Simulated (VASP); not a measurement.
# CO (P1) in VASP: further runs, part 2 of 2

VASP 6.6.1. Earlier steps stand in the parts before.

## (4) Single point, PBEsol (the part above a cut slid along it)

INCAR reads:

```
PREC = Accurate
ENCUT = 520
EDIFF = 1E-7
ISMEAR = 0
SIGMA = 0.05
LREAL = Auto
LASPH = True
NELM = 100
ALGO = Normal
ISIF = 2
LWAVE = False
LCHARG = False
GGA = PS
NBANDS = 54
```

KPOINTS reads:

```
Automatic mesh
0
Gamma
  4 4 2
```

POSCAR reads:

```
CO
1.0
    0.0000000000     -5.9526445718      0.0000000000
    0.0000000000      0.0000000000     -5.9526445718
   11.9052891436     -4.9603387217      4.9603387217
C O
8 8
Direct
   -0.0540820555      0.1247846913      0.1073243410
   -0.4707320555      0.5414346913      0.6073243410
    0.2207820555      1.2792179445      0.8926756590
    0.6374320555      0.8625679445      0.3926756590
   -0.2497596913      1.6790570555      0.8573243410
    0.1668903087      1.2624070555      0.3573243410
   -0.0001903087      1.0001903087      0.6426756590
    0.4164596913      0.5835403087      0.1426756590
    0.3736303953      1.4773460565      0.6622558870
    0.7902803953      1.0606960565      0.1622558870
   -0.6235803953      1.1235803953      0.8377441130
   -0.2069303953      0.7069303953      0.3377441130
   -0.1856710565      0.8346946047      0.9122558870
    0.2309789435      0.4180446047      0.4122558870
    0.3523710565      0.6476289435      0.0877441130
   -0.0642789435      1.0642789435      0.5877441130
```

Potentials or basis: VASP PAW PBE potentials, release 64 (C, O).

Launch:

```sh
cat potpaw_PBE.64/C/POTCAR potpaw_PBE.64/O/POTCAR > POTCAR
mpirun -np 1 vasp_std > vasp.out
```

OUTCAR:

```text
PREC = Accurate
   ENCUT = 520
   EDIFF = 1E-7
   ISMEAR = 0
   LREAL = Auto
   LASPH = True
   NELM = 100
   ISIF = 2
   GGA = PS

 ion  position               nearest neighbor table
   1  0.946  0.125  0.107-  10 1.13
   2  0.529  0.541  0.607-   9 1.13
   3  0.221  0.279  0.893-  11 1.13
   4  0.637  0.863  0.393-  12 1.13
   5  0.750  0.679  0.857-  13 1.13
   6  0.167  0.262  0.357-  14 1.13
[... 8 lines left out ...]
  15  0.352  0.648  0.088-   8 1.13
  16  0.936  0.064  0.588-   7 1.13

[... 1324 lines left out ...]
  Total        3.2844934      3.0448490      3.0234659     -0.1197612      0.0651994     -0.0045460
  in kB       12.4743846     11.5642237     11.4830117     -0.4548485      0.2476249     -0.0172656
  external PRESSURE =      11.8405400 kB  Pullay stress =       0.0000000 kB

 VOLUME and BASIS-vectors are now :
 -----------------------------------------------------------------------------
  energy-cutoff  :      520.00
  volume of cell :      421.85
      direct lattice vectors                 reciprocal lattice vectors
     0.000000000 -5.952644572  0.000000000    -0.069994100 -0.167992560  0.000000000
     0.000000000  0.000000000 -5.952644572     0.069994100  0.000000000 -0.167992560
    11.905289144 -4.960338722  4.960338722     0.083996280  0.000000000  0.000000000

 POSITION                                       TOTAL-FORCE (eV/Angst)
 -----------------------------------------------------------------------------------
      1.27773     -6.16308     -0.21043        -0.529908     -0.670265     -0.603179
      7.23037     -6.16308     -0.21043        -0.593924     -0.598386     -0.595951
     10.62756     -5.74221      2.76589         0.580852      0.699830     -0.665186
      4.67492     -5.74221     -3.18676         0.594910      0.596447     -0.596011
     10.20669     -8.71853      0.21043        -0.634142      0.599466      0.609921
      4.25405     -2.76589      0.21043        -0.594446      0.595482      0.599039
[... 8 lines left out ...]
      1.04462     -2.53278     -3.41986        -0.581162      0.581703     -0.614717
      6.99726     -8.48542      2.53278        -0.598422      0.596150     -0.598352
 -----------------------------------------------------------------------------------
    total drift:                               -0.000299     -0.019534      0.019646

  FREE ENERGIE OF THE ION-ELECTRON SYSTEM (eV)
  ---------------------------------------------------
  free  energy   TOTEN  =      -121.4406391257 eV

  energy  without entropy=     -121.4406391257  energy(sigma->0) =     -121.44063913
```

stdout:

```text
POSCAR found type information on POSCAR C O
 POSCAR found :  2 types and      16 ions
 scaLAPACK will be used
 -----------------------------------------------------------------------------
|                                                                             |
|                                                                             |
|     You enforced a specific xc type in the INCAR file but a different       |
|     I HOPE YOU KNOW WHAT YOU ARE DOING!                                     |
|                                                                             |
 -----------------------------------------------------------------------------

 LDA part: xc-table for (Slater+PW92), standard interpolation
 POSCAR, INCAR and KPOINTS ok, starting setup
 FFT: planning ... GRIDC
 FFT: planning ... GRID_SOFT
 FFT: planning ... GRID
 WAVECAR not read
 entering main loop
```

Run time: 6.2 min. Hardware: 1 thread of Intel Xeon 6975P-C (Granite Rapids), shared host; peak memory 0.69 GiB.

What came out:

```yaml
Free_energy: -121.4406 eV
Pressure: 1.2 GPa
Largest_force: 1.127 eV/Å
Band_gap_on_the_k_mesh: 5.98 eV
```

Forces on the atoms (eV/Å):
```
C   -0.530 -0.670 -0.603
C   -0.594 -0.598 -0.596
C    0.581  0.700 -0.665
C    0.595  0.596 -0.596
C   -0.634  0.599  0.610
C   -0.594  0.595  0.599
C    0.596 -0.599  0.603
C    0.629 -0.603  0.623
O    0.597  0.598  0.592
O    0.625  0.617  0.603
O   -0.636 -0.663  0.653
O   -0.599 -0.596  0.595
O    0.546 -0.562 -0.607
O    0.598 -0.592 -0.598
O   -0.581  0.582 -0.615
O   -0.598  0.596 -0.598
```

Caveat: the cell differs from its parent crystal (the part above a cut slid along it); this functional lacks dispersion, which holds the molecules together, so the pressure and a relaxed volume are unreliable; the PAW data sets were made with another functional, which shifts forces and pressure a little. A k mesh can miss the band edges.

## (5) Single point, PBEsol (the part above a cut slid along it)

INCAR reads:

```
SYSTEM = CO
PREC = Accurate
ENCUT = 520
EDIFF = 1E-6
ISMEAR = 0
SIGMA = 0.05
LREAL = Auto
LASPH = .TRUE.
NELM = 60
ALGO = Normal
ISIF = 2
LWAVE = .FALSE.
LCHARG = .FALSE.
GGA = PS
NBANDS = 54
```

KPOINTS reads:

```
Automatic mesh
0
G
  4 4 2
  0 0 0
```

POSCAR reads:

```
CO
1.0
    0.0000000000     -5.9526445718      0.0000000000
    0.0000000000      0.0000000000     -5.9526445718
   11.9052891436     -0.4958552928      0.4958552928
C O
8 8
Direct
    0.0264112003      0.0442914355      0.1073243410
   -0.0152387997      0.0859414355      0.6073243410
    0.8902887997      0.6097112003      0.8926756590
    0.9319387997      0.5680612003      0.3926756590
    0.3932335645      1.0360637997      0.8573243410
    0.4348835645      0.9944137997      0.3573243410
    0.4818164355      0.5181835645      0.6426756590
    0.5234664355      0.4765335645      0.1426756590
    0.8703223105      0.9806541413      0.6622558870
    0.9119723105      0.9390041413      0.1622558870
    0.0047276895      0.4952723105      0.8377441130
    0.0463776895      0.4536223105      0.3377441130
    0.4985208587      0.1505026895      0.9122558870
    0.5401708587      0.1088526895      0.4122558870
    0.4181791413      0.5818208587      0.0877441130
    0.3765291413      0.6234708587      0.5877441130
```

Potentials or basis: VASP PAW PBE potentials, release 64 (C, O).

Launch:

```sh
cat potpaw_PBE.64/C/POTCAR potpaw_PBE.64/O/POTCAR > POTCAR
mpirun -np 1 vasp_std > vasp.out
```

OUTCAR:

```text
SYSTEM = CO
   PREC = Accurate
   ENCUT = 520
   EDIFF = 1E-6
   ISMEAR = 0
   LREAL = Auto
   LASPH = .TRUE.
   NELM = 60
   ISIF = 2
   GGA = PS

 ion  position               nearest neighbor table
   1  0.026  0.044  0.107-  10 1.13
   2  0.985  0.086  0.607-   9 1.13
   3  0.890  0.610  0.893-  11 1.13
   4  0.932  0.568  0.393-  12 1.13
   5  0.393  0.036  0.857-  13 1.13
   6  0.435  0.994  0.357-  14 1.13
[... 8 lines left out ...]
  15  0.418  0.582  0.088-   8 1.13
  16  0.377  0.623  0.588-   7 1.13

  LATTYP: Found a base centered monoclinic cell.
 ALAT       =     8.4183106854
 B/A-ratio  =     1.0000000000
 C/A-ratio  =     1.4166647063
 COS(beta)  =    -0.0588000814

  Lattice vectors:

 A1 = (   0.0000000000,   0.0000000000,  -5.9526445718)
 A2 = (   0.0000000000,   5.9526445718,   0.0000000000)
 A3 = (  11.9052891436,  -0.4958552928,   0.4958552928)

Analysis of symmetry for initial positions (statically):
=====================================================================
 Subroutine PRICEL returns:
 Original cell was already a primitive cell.

 Routine SETGRP: Setting up the symmetry group for a
 base centered monoclinic supercell.

 Subroutine GETGRP returns: Found  1 space group operations
 (whereof  1 operations were pure point group operations)
 out of a pool of  4 trial point group operations.

The static configuration has the point symmetry C_1 .

Analysis of symmetry for dynamics (positions and initial velocities):
=====================================================================
 Subroutine PRICEL returns:
 Original cell was already a primitive cell.

 Routine SETGRP: Setting up the symmetry group for a
 base centered monoclinic supercell.

 Subroutine GETGRP returns: Found  1 space group operations
[... 147 lines left out ...]
  volume/ion in A,a.u.               =      26.37       177.92
  Fermi-wavevector in a.u.,A,eV,Ry     =   0.940556  1.777394 12.036346  0.884646
  Thomas-Fermi vector in A             =   2.067980
   LORBIT       =      0    0 simple, 1 ext, 2 COOP (PROOUT), +10 PAW based schemes
   GGA     = PS    functional components
   LHFCALC =     F    Hartree Fock is set to
   AEXX    =    0.0000 exact exchange contribution
   IVDW    =     0    specifies the selected vdW correction
   LEPSILON=     F    determine dielectric tensor
   LRPA    =     F    only Hartree local field effects (RPA)
 non-spin polarized calculation
 Gauss-broadening in eV      SIGMA  =   0.05
  energy-cutoff  :      520.00
  volume of cell :      421.85
 maximum number of plane-waves:     11378
 NGX is ok and might be reduce to    48

 number of electron      79.9999996 magnetization

 Free energy of the ion-electron system (eV)
  ---------------------------------------------------
  ext. energy  EPLUGINS =         0.00000000
  ---------------------------------------------------
  free energy    TOTEN  =      -121.47300442 eV

  energy without entropy =     -121.47300442  energy(sigma->0) =     -121.47300442

 E-fermi :  -5.5352     XC(G=0):  -5.8923

 val. band max:       -5.7533972598   @ k =   0.5000   0.0000   0.0000
 cond. band min:       0.3607054196   @ k =   0.2500   0.2500   0.0000
 fundamental gap:      6.1141026794
 Fermi energy:        -5.5352314251

 k-point     1 :       0.0000    0.0000    0.0000
  band No.  band energies     occupation
      1     -26.3671      2.00000
      2     -26.3479      2.00000
      3     -26.3393      2.00000
      4     -26.3277      2.00000
      5     -26.3220      2.00000
      6     -26.3196      2.00000
[... 1089 lines left out ...]
     51       1.2189      0.00000
     52       1.2259      0.00000
 [bands above 52 left out]

------------------------ aborting loop because EDIFF is reached ----------------------------------------

  FORCE on cell =-STRESS in cart. coord.  units (eV):
  Direction    XX          YY          ZZ          XY          YZ          ZX
  --------------------------------------------------------------------------------------
  -------------------------------------------------------------------------------------
  Total        2.9537516      2.9026182      2.9219536      0.1025292      0.0161509     -0.0794237
  in kB       11.2182395     11.0240364     11.0974716      0.3894020      0.0613405     -0.3016484
  external PRESSURE =      11.1132491 kB  Pullay stress =       0.0000000 kB

 VOLUME and BASIS-vectors are now :
 -----------------------------------------------------------------------------
  energy-cutoff  :      520.00
  volume of cell :      421.85
      direct lattice vectors                 reciprocal lattice vectors
     0.000000000 -5.952644572  0.000000000    -0.006996890 -0.167992560  0.000000000
     0.000000000  0.000000000 -5.952644572     0.006996890  0.000000000 -0.167992560
    11.905289144 -0.495855293  0.495855293     0.083996280  0.000000000  0.000000000

 POSITION                                       TOTAL-FORCE (eV/Angst)
 -----------------------------------------------------------------------------------
      1.27773     -0.21043     -0.21043        -0.594969     -0.577103     -0.594957
      7.23037     -6.16308     -0.21043        -0.603178     -0.597766     -0.598801
     10.62756     -5.74221     -3.18676         0.571651      0.573627     -0.597071
      4.67492     -5.74221     -3.18676         0.588750      0.594906     -0.595156
     10.20669     -2.76589      0.21043        -0.580069      0.592703      0.594780
      4.25405     -2.76589     -5.74221        -0.592361      0.599263      0.597129
[... 8 lines left out ...]
      1.04462     -2.53278     -3.41986        -0.555741      0.601117     -0.594624
      6.99726     -2.53278     -3.41986        -0.592771      0.599202     -0.598483
 -----------------------------------------------------------------------------------
    total drift:                               -0.040112     -0.023460      0.023612

  FREE ENERGIE OF THE ION-ELECTRON SYSTEM (eV)
  ---------------------------------------------------
  free  energy   TOTEN  =      -121.4730044182 eV

  energy  without entropy=     -121.4730044181  energy(sigma->0) =     -121.47300442
```

stdout:

```text
POSCAR found type information on POSCAR C O
 POSCAR found :  2 types and      16 ions
 scaLAPACK will be used
 -----------------------------------------------------------------------------
|                                                                             |
|                                                                             |
|     You enforced a specific xc type in the INCAR file but a different       |
|     I HOPE YOU KNOW WHAT YOU ARE DOING!                                     |
|                                                                             |
 -----------------------------------------------------------------------------

 LDA part: xc-table for (Slater+PW92), standard interpolation
 POSCAR, INCAR and KPOINTS ok, starting setup
 FFT: planning ... GRIDC
 FFT: planning ... GRID_SOFT
 FFT: planning ... GRID
 WAVECAR not read
 entering main loop
```

Run time: 4.5 min. Hardware: 1 thread of Intel Xeon 6975P-C (Granite Rapids), shared host; peak memory 0.62 GiB.

What came out:

* Free energy: -121.4730 eV
* Pressure: 1.1 GPa
* Largest force: 1.041 eV/Å
* Band gap on the k mesh: 6.11 eV (least direct gap 6.13 eV)

Forces in eV/Å, atoms in the order of the input:
```
C   -0.595 -0.577 -0.595
C   -0.603 -0.598 -0.599
C    0.572  0.574 -0.597
C    0.589  0.595 -0.595
C   -0.580  0.593  0.595
C   -0.592  0.599  0.597
C    0.593 -0.602  0.601
C    0.584 -0.584  0.575
O    0.605  0.602  0.596
O    0.611  0.597  0.590
O   -0.599 -0.594  0.604
O   -0.599 -0.597  0.598
O    0.564 -0.610 -0.577
O    0.600 -0.598 -0.600
O   -0.556  0.601 -0.595
O   -0.593  0.599 -0.598
```

Caveat: the cell differs from its parent crystal (the part above a cut slid along it); this functional lacks dispersion, which holds the molecules together, so the pressure and a relaxed volume are unreliable; the PAW data sets were made with another functional, which shifts forces and pressure a little. A k mesh can miss the band edges.

## (6) The runs side by side

| cell | gap on the mesh (eV) | pressure (GPa) | largest force (eV/Å) |
| --- | --- | --- | --- |
| a = 5.953, b = 5.953, c = 12.090 Å, angles 97.1, 82.9, 90.0°, 16 atoms | 6.01 | 1.3 | 1.09 |
| a = 5.953, b = 5.953, c = 12.411 Å, angles 101.5, 78.5, 90.0°, 16 atoms | 6.09 | 1.2 | 1.09 |
| a = 5.953, b = 5.953, c = 13.818 Å, angles 111.0, 69.0, 90.0°, 16 atoms | 5.98 | 1.2 | 1.13 |
| a = 5.953, b = 5.953, c = 11.926 Å, angles 92.4, 87.6, 90.0°, 16 atoms | 6.11 | 1.1 | 1.04 |

Alike in all rows: task single point; level PBEsol; potentials or basis VASP PAW PBE potentials, release 64 (C, O); no spin polarisation; k mesh 4 × 4 × 2; cutoff (eV) 520; smearing gaussian 0.05 eV.

Caveats: this functional lacks dispersion, which holds the molecules together, so the pressure and a relaxed volume are unreliable; the PAW data sets were made with another functional, which shifts forces and pressure a little.

Absolute energies hang on the potentials; compare differences alone.
